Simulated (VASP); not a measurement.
**Mg11CdF24 (a cell with a defect): single point with PBE**

The system is Mg11CdF24 (a cell with a defect).

```xyz
36
Lattice="4.6152 4.6152 0.0000 -4.6152 4.6152 0.0000 0.0000 0.0000 9.1434" Properties=species:S:1:pos:R:3 pbc="T T T"
Cd    2.3076    2.3076    1.5239
Mg    2.3076    2.3076    4.5717
Mg    2.3076    2.3076    7.6195
Mg   -2.3076    2.3076    1.5239
Mg   -2.3076    2.3076    4.5717
Mg   -2.3076    2.3076    7.6195
Mg    0.0000    0.0000    0.0000
Mg    0.0000    0.0000    3.0478
Mg    0.0000    0.0000    6.0956
Mg    0.0000    4.6152    0.0000
Mg    0.0000    4.6152    3.0478
Mg    0.0000    4.6152    6.0956
F     3.2172    3.2172    0.0000
F     3.2172    3.2172    3.0478
F     3.2172    3.2172    6.0956
F    -1.3980    3.2172    0.0000
F    -1.3980    3.2172    3.0478
F    -1.3980    3.2172    6.0956
F    -0.9096    5.5248    1.5239
F    -0.9096    5.5248    4.5717
F    -0.9096    5.5248    7.6195
F    -0.9096    0.9096    1.5239
F    -0.9096    0.9096    4.5717
F    -0.9096    0.9096    7.6195
F     1.3980    1.3980    0.0000
F     1.3980    1.3980    3.0478
F     1.3980    1.3980    6.0956
F     1.3980    6.0132    0.0000
F     1.3980    6.0132    3.0478
F     1.3980    6.0132    6.0956
F     0.9096    3.7056    1.5239
F     0.9096    3.7056    4.5717
F     0.9096    3.7056    7.6195
F    -3.7056    3.7056    1.5239
F    -3.7056    3.7056    4.5717
F    -3.7056    3.7056    7.6195
```

- Program: VASP 6.6.1
- Task: single point
- Functional: PBE
- Potentials or basis: VASP PAW PBE potentials, release 64 (Cd, Mg, F)
- Cutoff: 520 eV
- k mesh: 3 × 3 × 2
- Occupations: fermi-dirac, width 0.01 eV
- Spin: no spin polarisation
- Dipole correction: no
- Further INCAR settings: LREAL = Auto; ALGO = Normal; EDIFF = 1e-06; NBANDS = 125

The pressure is 11.0 GPa, the largest force is 4.006 eV/Å and the band gap on the k mesh is 5.19 eV.

Forces on the atoms (eV/Å):
```
Cd   0.000  0.000  0.000
Mg   0.000  0.000  0.104
Mg   0.000  0.000 -0.104
Mg   0.000  0.000  0.000
Mg   0.000  0.000  0.010
Mg   0.000  0.000 -0.010
Mg   0.000  0.000 -0.060
Mg   0.000  0.000  0.060
Mg   0.000  0.000  0.000
Mg   0.000  0.000  0.016
Mg   0.000  0.000 -0.016
Mg   0.000  0.000  0.000
F    1.741  1.741 -3.015
F    1.741  1.741  3.015
F    0.010  0.010  0.000
F    0.013  0.013  0.003
F    0.013  0.013 -0.003
F    0.020  0.020  0.000
F    2.833 -2.833  0.000
F   -0.017  0.017 -0.013
F   -0.017  0.017  0.013
F   -0.012  0.012  0.000
F   -0.030  0.030  0.007
F   -0.030  0.030 -0.007
F   -1.741 -1.741 -3.015
F   -1.741 -1.741  3.015
F   -0.010 -0.010  0.000
F   -0.013 -0.013  0.003
F   -0.013 -0.013 -0.003
F   -0.020 -0.020  0.000
F   -2.833  2.833  0.000
F    0.017 -0.017 -0.013
F    0.017 -0.017  0.013
F    0.012 -0.012  0.000
F    0.030 -0.030  0.007
F    0.030 -0.030 -0.007
```

Stress tensor (GPa, compression positive):
```
10.30 -0.82  0.00
-0.82 10.30  0.00
 0.00  0.00 12.33
```

Levels at points of the mesh, in eV from the valence-band top:
```tsv
k point	band 99	band 100	band 101	band 102	band 103	band 104
(0.00, 0.00, 0.00)	-1.82	-0.50	-0.18	5.19	7.80	7.93
(0.00, 0.00, 0.50)	-1.91	-0.49	-0.20	5.90	6.12	9.40
```

Wall time 3.8 min on 1 × NVIDIA H100 80GB with 1 thread of Intel(R) Xeon(R) Platinum 8481C CPU @ 2.70GHz (Sapphire Rapids), on a shared host, peak memory 1.5 GiB.
